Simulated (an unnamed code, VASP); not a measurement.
# One calculation of Mg2Cl, two programs

```
CELL_PARAMETERS angstrom
6.29375 0.00000 0.00000
-3.14688 5.45055 0.00000
0.00000 0.00000 6.42983
ATOMIC_POSITIONS crystal
Mg 0.20759 0.37555 0.31680
Mg 0.62445 0.83204 0.65013
Mg 0.16796 0.79241 0.98347
Mg 0.37555 0.20759 0.68320
Mg 0.83204 0.62445 0.34987
Mg 0.79241 0.16796 0.01653
Cl 0.49215 0.00000 0.33333
Cl 0.00000 0.49215 0.66667
Cl 0.50785 0.50785 0.00000
```

Alike in both runs: functional PBE; k mesh 6 × 6 × 6; occupations gaussian, width 0.1 eV; no spin polarisation.

The unnamed code relaxed the structure, and its values are those at the end. VASP's run is a single point on that final structure, the one shown.

```csv
,VASP,unnamed code
version,VASP 6.6.1,unnamed code
potentials or method,"VASP PAW PBE potentials, release 64 (Mg, Cl)","scalar-relativistic, plane waves, PAW"
plane-wave cutoff (eV),520,420
valence electrons in the cell,33,81
```

|  | VASP | unnamed code | unnamed code less VASP |
| --- | --- | --- | --- |
| gap on the k mesh at the Fermi level (eV) | none | none | - |
| pressure (GPa) | -0.1 | 0.0 | +0.12 |

A gap of «none» marks a metal or a gap that the smearing closes. VASP's potentials hold 33 valence electrons a cell and the unnamed code's 81, so a difference there can come from the potentials and not from the codes.

Time and hardware:

- unnamed code: 281 s of wall time on 1 thread of an Intel Xeon 6975P-C (Granite Rapids), started by `dft run input.yaml --threads 1 --pin off --max-ram 2560MiB --backend cpu --events-out ev --progress --plain --runs-dir out`.

Each time is that of a single run on a shared host, so it is rough. The unnamed code's time covers its whole relaxation, of 12 steps. The unnamed code was a development build.
